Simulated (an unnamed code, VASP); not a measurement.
## Two plane-wave programs on Ir

```xyz
4
Lattice="2.6832 0.0000 0.0000 -1.3416 2.3237 0.0000 0.0000 0.0000 8.7705" Properties=species:S:1:pos:R:3 pbc="T T T"
Ir    0.0000    0.0000    8.7705
Ir    0.0000    0.0000    4.3852
Ir    0.0000    1.5491    2.1926
Ir    1.3416    0.7746    6.5778
```

Alike in both runs: task single point; functional r2SCAN; k mesh 15 × 15 × 4; occupations fermi-dirac, width 0.1 eV; no spin polarisation.

```csv
,VASP,unnamed code
version,VASP 6.6.1,unnamed code
potentials or method,"VASP PAW PBE potentials, release 64 (Ir_sv_GW)","plane waves (500 eV) with PAW, scalar-relativistic"
plane-wave cutoff (eV),620,500
valence electrons in the cell,68,68
```

The unnamed code gave:

| Item | Value |
| --- | --- |
| pressure (GPa) | 16.8 |
| traceless stress, the component that is largest in VASP (GPa) | -0.05 |

Task: Which values does VASP return?

Result: Pressure (GPa): 15.9; traceless stress, the component that is largest in VASP (GPa): -0.07.

VASP's potentials were made for PBE, not for r2SCAN. The functional is the same, so the differences come from potentials, cutoffs and numerics.

Neither program's run includes spin-orbit coupling.

How long it took:

- unnamed code: 27 s of wall time on 1 thread of an Intel Xeon Platinum 8259CL (Skylake/Cascade Lake), started by `dft run input.yaml --threads 1 --pin off --max-ram 3584MiB --backend cpu --events-out ev --progress --plain --runs-dir out`.

Each run was timed once on a host shared with other jobs, which can slow it. A run may also have computed things that aren't shown. The unnamed code was a development build.
